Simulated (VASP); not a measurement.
Input of a VASP 6.6.1 run:

INCAR

```
SYSTEM = Rb8CCl8O2
PREC     = Accurate       ! precision mode
ENCUT    = 520            ! plane-wave cutoff, eV
EDIFF    = 1E-6           ! SCF threshold, eV
ISMEAR   = 0              ! smearing method
SIGMA    = 0.05           ! smearing width, eV
LREAL    = Auto         
LASPH    = .True.         ! aspherical terms in the spheres
NELM     = 80             ! most SCF steps
ALGO     = Normal         ! electronic algorithm
ISIF     = 2              ! what is computed and relaxed
LWAVE    = .False.        ! write WAVECAR
LCHARG   = .False.        ! write CHGCAR
GGA      = PS             ! functional
NBANDS   = 87             ! bands
```

The input KPOINTS:

```
regular mesh
0
Gamma
  2 2 1
  0 0 0
```

The input POSCAR:

```
Rb8CCl8O2
1.0
    7.8719410000      0.0000000000      0.0000000000
    0.0000000000      7.8719410000      0.0000000000
    0.0000000000      0.0000000000     18.9039560000
Rb Cl C O
8 8 1 2
Direct
    0.0000000000      0.0000000000      0.0528989805
   -0.2007758950      0.1260233023      0.2776763234
    0.0000000000      0.4999999365      0.0528989805
   -0.1980199039      0.6188689676      0.3909498626
    0.4999999365      0.0000000000      0.0528989805
    0.2998651794      0.2241590733      0.3875509973
    0.4999999365      0.4999999365      0.0528989805
    0.3023348371      0.7255002292      0.2817148961
    0.2493193229      0.2491757751      0.0955633837
    0.0508119916      0.4253388078      0.2930633673
    0.2498536257      0.7518050504      0.1077311543
    0.0487475706      0.9254126778      0.3802159717
    0.7510780378      0.2476321913      0.1037854722
    0.5500653524      0.4253065413      0.2950021149
    0.7502716293      0.7526164132      0.1065104045
    0.5549034222      0.9267255687      0.3819167268
   -0.1930340941      1.0214435042      0.5004925424
   -0.1923275340      1.1661689283      0.4864383942
   -0.1938205584      0.8822453065      0.5222831137
```

Potentials or basis: VASP PAW PBE potentials, release 64 (Rb_sv, Cl, C, O).

Run with:

```console
$ cat potpaw_PBE.64/Rb_sv/POTCAR potpaw_PBE.64/Cl/POTCAR potpaw_PBE.64/C/POTCAR potpaw_PBE.64/O/POTCAR > POTCAR
$ mpirun -np 1 vasp_std > vasp.out
```

(1) What does it give for the band gap on the k mesh?

(2) Estimate the largest force.

Results:

(1) 1.82 eV.

(2) 0.683 eV/Å.

Caveat: there is no dipole correction, which matters where the two faces differ; the PAW data sets were made with another functional, which shifts forces and pressure a little.

Run time: the PBEsol single point behind this (19 atoms in its input) took 9.2 min on one MPI rank of Intel Xeon Platinum 8488C (Sapphire Rapids). The host was shared with other jobs, which can slow a run.
